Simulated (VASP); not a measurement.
Mg3TiN3: single point with PBE

Crystal: Mg3TiN3.

```
Mg Ti N
1.0
     3.14910    1.81813    2.59580
    -3.14910    1.81813    2.59580
     0.00000   -3.63626    2.59580
Mg Ti N
3 1 3
Direct
  0.50284 0.99590 0.50284
  0.99590 0.50284 0.50284
  0.50284 0.50284 0.99590
  0.03441 0.03441 0.03441
  0.99526 0.47356 0.99526
  0.47356 0.99526 0.99526
  0.99526 0.99526 0.47356
```

```json
{"Program": "VASP 6.6.1", "Task": "single point", "Functional": "PBE", "Potentials or basis": "VASP PAW PBE potentials, release 64 (Mg, Ti_sv, N)", "Cutoff": "600 eV", "k mesh": "6 × 6 × 6", "Occupations": "gaussian, width 0.1 eV", "Spin": "no spin polarisation"}
```

```yaml
Pressure: -8.9 GPa
Largest_force: 0.037 eV/Å
Band_gap_on_the_k_mesh: zero (an odd number of electrons rules out a gap without spin polarisation)
```

Forces in eV/Å, atoms in the order of the input:
```
Mg   0.000  0.000 -0.002
Mg   0.000  0.000 -0.002
Mg   0.000  0.000 -0.002
Ti   0.000  0.000 -0.037
N   -0.022  0.012  0.015
N    0.022  0.012  0.015
N    0.000 -0.025  0.015
```

Levels at points of the mesh, in eV from the Fermi level:
```
           k point  band 13  band 14  band 15  band 16  band 17  band 18  band 19  band 20  band 21  band 22
(0.00, 0.00, 0.00)    -2.16    -2.06    -1.58    -1.58    -1.47     1.15     1.15     1.42     2.80     2.80
(0.50, 0.00, 0.00)    -3.39    -2.65    -1.85    -1.59     0.84     1.34     1.98     2.19     2.45     2.68
(0.50, 0.50, 0.00)    -3.09    -2.87    -2.28    -1.17     0.20     1.86     2.07     2.37     2.74     3.51
(0.50, 0.50, 0.50)    -3.35    -1.65    -1.18    -1.18    -1.14     2.00     2.15     2.15     4.71     4.71
```

Run time: 53 s on 1 thread of AMD EPYC 9R45 96-Core Processor (Zen 5), on a shared host, peak memory 0.23 GiB.

Caveat: the cell stands under tension; an odd number of electrons without spin polarisation forces a metal; a magnetic or distorted state may lie lower.
